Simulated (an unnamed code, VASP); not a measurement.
**Two plane-wave programs on RbGe2Sb3**

The input INCAR:

```
PREC = Accurate
ENCUT = 600
EDIFF = 1E-6
ISMEAR = 0
SIGMA = 0.1
LREAL = F
LASPH = T
NELM = 60
ALGO = Normal
ISIF = 3
LWAVE = F
LCHARG = F
GGA = PE
IBRION = 2
NSW = 100
EDIFFG = -0.01
```

KPOINTS

```
Automatic mesh
0
Gamma
  6 6 10
```

POSCAR

```
RbGe2Sb3
1.0
    7.1828026073      0.0000000000      0.0000000000
   -3.5914013037      6.2204895283      0.0000000000
    0.0000000000      0.0000000000      4.1544324092
Rb Ge Sb
1 2 3
Direct
    0.0000000000      0.0000000000      0.0000000000
    0.3333333333      0.6666666667      0.0000000000
    0.6666666667      0.3333333333      0.0000000000
    0.5000000000      0.0000000000      0.5000000000
    0.5000000000      0.5000000000      0.5000000000
    0.0000000000      0.5000000000      0.5000000000
```

Input for the unnamed code:

```yaml
crystal:
  lattice:
    - [7.1828026073, 0.0, 0.0]
    - [-3.5914013037, 6.2204895283, 0.0]
    - [0.0, 0.0, 4.1544324092]
  atoms:
    - { symbol: Rb, position: [0.0, 0.0, 0.0] }
    - { symbol: Ge, position: [0.3333333333, 0.6666666667, 0.0] }
    - { symbol: Ge, position: [0.6666666667, 0.3333333333, 0.0] }
    - { symbol: Sb, position: [0.5, 0.0, 0.5] }
    - { symbol: Sb, position: [0.5, 0.5, 0.5] }
    - { symbol: Sb, position: [0.0, 0.5, 0.5] }
basis:
  ecutwfc: 420
kpoints:
  mp_grid: { grid: [6, 6, 10] }
hamiltonian:
  xc: pbe
scf:
  occupations: { method: gaussian, width: 0.1 }
output:
  forces: true
  stress: true
  eigenvalues: true
relax:
  adjacent_minimum: "off"
  f_tol: 0.01
  max_steps: 80
  cell: { stress_tol: 0.05 }
```

Alike in both runs: task relaxation of cell and atoms; functional PBE; k mesh 6 × 6 × 10; occupations gaussian, width 0.1 eV; no spin polarisation.

```csv
,VASP,unnamed code
version,VASP 6.6.1,unnamed code
potentials or method,"VASP PAW PBE potentials, release 64 (Rb_sv, Ge_d, Sb)","scalar-relativistic, plane waves, PAW"
plane-wave cutoff (eV),600,420
valence electrons in the cell,52,82
```

|  | VASP | unnamed code | unnamed code less VASP |
| --- | --- | --- | --- |
| gap on the k mesh at the Fermi level, each at its own relaxed structure (eV) | none | none | - |
| relaxed volume (Å³/atom) | 30.71 | 30.76 | +0.049 |
| relaxed length of the cell vector where the two differ most in proportion (Å) | 4.424 | 4.413 | -0.0118 |

A gap of «none» marks a metal or a gap that the smearing closes. VASP's potentials hold 52 valence electrons a cell and the unnamed code's 82, so a difference there can come from the potentials and not from the codes.

Spin-orbit coupling is off throughout.

How long it took:

- unnamed code: 102 s of wall time on 1 thread of an Intel Xeon 6975P-C (Granite Rapids), started by `dft run input.yaml --threads 1 --pin off --max-ram 2560MiB --backend cpu --events-out ev --progress --plain --runs-dir out`.

Each run was timed once on a shared host, so it is rough. The unnamed code's time covers its whole relaxation, of 8 steps. The unnamed code was a development build.
